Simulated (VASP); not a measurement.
The system is Zr2SbH.

```
Zr Sb H
1.0
     3.99928    0.00000    0.00000
    -1.99964    3.46348    0.00000
     0.00000    0.00000    6.19888
Zr Sb H
2 1 1
Direct
  0.00000 0.00000 0.75000
  0.00000 0.00000 0.25000
  0.66667 0.33333 0.50000
  0.33333 0.66667 0.00000
```

| Property | Result |
| --- | --- |
| Program | VASP 6.6.1 |
| Task | relaxation of cell and atoms |
| Functional | PBE |
| Potentials or basis | VASP PAW PBE potentials, release 64 (Zr_sv, Sb, H) |
| Cutoff | 600 eV |
| k mesh | 6 × 6 × 4 |
| Occupations | gaussian, width 0.1 eV |
| Spin | no spin polarisation |

At the start: pressure 2.2 GPa; volume 21.47 Å³/atom.

Q: Where does the relaxation end?

A: Over 13 steps the energy falls by 397.2 meV/atom and the volume is 17.74 Å³/atom (-17.3 %); space group P-6m2 (No. 187, to 0.1 Å) before and after.

The path:
| step | energy change (eV) | largest force (eV/Å) | pressure (GPa) | volume (Å³) |
| --- | --- | --- | --- | --- |
| 1 | 0.0000 | 2.2544 | 2.22 | 85.86 |
| 2 | -0.3293 | 0.4331 | -5.21 | 89.56 |
| 3 | -0.3387 | 0.2498 | -6.28 | 90.32 |
| 4 | -0.6803 | 0.0073 | -5.39 | 85.74 |
| 5 | -1.1954 | 1.0657 | 0.74 | 72.11 |
| 6 | -1.4514 | 0.4519 | 1.50 | 70.52 |
| 7 | -0.8740 | 0.3555 | 12.45 | 64.86 |
| 8 | -1.5526 | 0.0393 | 2.57 | 69.45 |
| 9 | -1.5580 | 0.1854 | 3.85 | 68.52 |
| 10 | -1.5654 | 0.1133 | 3.34 | 68.86 |
| 11 | -1.5735 | 0.0471 | -2.12 | 72.52 |
| 12 | -1.5878 | 0.0682 | 0.18 | 70.85 |
| 13 | -1.5886 | 0.0077 | 0.00 | 70.97 |

Final structure:
```
Zr Sb H
1.0
     3.25803    0.00000    0.00000
    -1.62901    2.82154    0.00000
     0.00000    0.00000    7.71994
Zr Sb H
2 1 1
Cartesian
  0.0000 0.0000 6.2388
  0.0000 0.0000 1.4812
  1.6290 0.9405 3.8600
  0.0000 1.8810 7.7199
```

Caveat: the volume moved by over 15 % at a fixed basis, so the end points are rough.

The PBE cell relaxation behind this (4 atoms in its input) took 3.7 min (wall time) on one MPI rank of AMD EPYC 9R45 (Zen 5). Launch command: `mpirun -np 1 vasp_std > vasp.out`. The host was shared, so the time is rough.
